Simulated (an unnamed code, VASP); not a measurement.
# One calculation of Si, two programs

```
CELL_PARAMETERS angstrom
0.00000 5.43000 5.43000
5.43000 0.00000 5.43000
5.43000 5.43000 0.00000
ATOMIC_POSITIONS crystal
Si 0.00049 0.99964 0.99983
Si 0.12354 0.12257 0.12260
Si 0.99753 0.99697 0.50268
Si 0.12343 0.12273 0.63108
Si 0.99751 0.50262 0.99699
Si 0.12340 0.63089 0.12285
Si 0.99744 0.50273 0.50283
Si 0.12658 0.62441 0.62447
Si 0.50368 0.99655 0.99659
Si 0.63175 0.12254 0.12271
Si 0.50356 0.99672 0.50290
Si 0.62528 0.12628 0.62408
Si 0.50350 0.50272 0.99685
Si 0.62526 0.62400 0.12628
Si 0.50033 0.49985 0.49988
Si 0.62521 0.62416 0.62433
Si 0.25069 0.24957 0.24976
```

Alike in both runs: functional PBEsol; k mesh 2 × 2 × 2; occupations gaussian, width 0.02 eV; no spin polarisation.

The unnamed code relaxed the structure, and its values are those at the end. VASP's run is a single point on that final structure, the one shown.

|  | VASP | unnamed code |
| --- | --- | --- |
| version | VASP 6.6.1 | unnamed code |
| potentials or method | VASP PAW PBE potentials, release 64 (Si) | scalar-relativistic, plane waves, PAW |
| plane-wave cutoff (eV) | 520 | 420 |
| valence electrons in the cell | 68 | 68 |

The unnamed code gave:

| Item | Value |
| --- | --- |
| rms of the force components (eV/Å) | 0.006 |

Which values does VASP return?

rms of the force components (eV/Å): 0.007.

VASP's potentials were made for PBE, not for PBEsol, and the unnamed code warns of the same on its side. With one functional, cell and mesh, what is left measures potentials, basis and numerics.

The k mesh is coarse, so the values compare programs but aren't converged.

How long it took:

|  | unnamed code | VASP |
| --- | --- | --- |
| wall time | 20 s | not given |
| run on | 1 thread | 1 core |
| processor | Arm Neoverse V2 | Intel Xeon 8259CL |
| launch command | `dft run input.yaml --threads 1 --pin off --max-ram 3072MiB --backend cpu --events-out ev --progress --plain --runs-dir out` | `mpirun -np 1 vasp_std > vasp.out` |

Each time is that of a single run on a shared host, so it is rough. The unnamed code's time covers its whole relaxation, of 4 steps. The unnamed code was a development build. These times show the scale of the cost.
